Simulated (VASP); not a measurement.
Input of a VASP 6.6.1 run:

Contents of POSCAR:

```
NbAs
1.0
   -1.7258500000      1.7258500000      5.8400000000
    1.7258500000     -1.7258500000      5.8400000000
    1.7258500000      1.7258500000     -5.8400000000
Nb As
2 2
Direct
   -0.0034025803      0.0081946037      0.0209531535
    0.7711362611      0.2347565062      0.4974198221
    0.3994336401      0.3916302389     -0.0329707101
    0.1606333521      0.6523075995      0.4743077324
```

The input INCAR.step1:

```
SYSTEM = NbAs
PREC = Accurate
ENCUT = 440
ISMEAR = -1
SIGMA = 0.08
LREAL = .FALSE.
LASPH = .TRUE.
NELM = 120
NBANDS = 26
GGA = PE
ALGO = Normal
EDIFF = 1E-5
LWAVE = .TRUE.
LCHARG = .FALSE.
GGA_COMPAT = .FALSE.
```

File INCAR.step2:

```
SYSTEM = NbAs
PREC = Accurate
ENCUT = 440
EDIFF = 1E-6
ISMEAR = -1
SIGMA = 0.08
LREAL = .FALSE.
LASPH = .TRUE.
NELM = 120
ALGO = Normal
ISIF = 2
LWAVE = .FALSE.
LCHARG = .FALSE.
METAGGA = R2SCAN
LMIXTAU = .TRUE.
NBANDS = 26
ISTART = 1
GGA_COMPAT = .FALSE.
```

The input KPOINTS:

```
regular mesh
0
G
  6 6 8
  0 0 0
```

Potentials or basis: VASP PAW PBE potentials, release 64 (Nb_sv, As).

Launch:

```sh
$ cat potpaw_PBE.64/Nb_sv/POTCAR potpaw_PBE.64/As/POTCAR > POTCAR
$ cp INCAR.step1 INCAR
$ mpirun -np 1 vasp_std > vasp.out
$ cp INCAR.step2 INCAR
$ mpirun -np 1 vasp_std > vasp.out
```

(1) Estimate the pressure.

(2) What does it give for the largest force?

(3) What does it give for the band gap on the k mesh?

Results:

(1) 4.0 GPa.

(2) 2.205 eV/Å.

(3) zero (bands 18 and 19 overlap by 0.09 eV).

Caveat: the stress differs along the axes, from 1 to 6 GPa; the PAW data sets were made with another functional, which shifts forces and pressure a little.

Time and hardware: the r2SCAN single point behind this (4 atoms in its input) took 59 min of wall time on one MPI rank of virtual AMD Turin. The host was shared, so the time is rough.
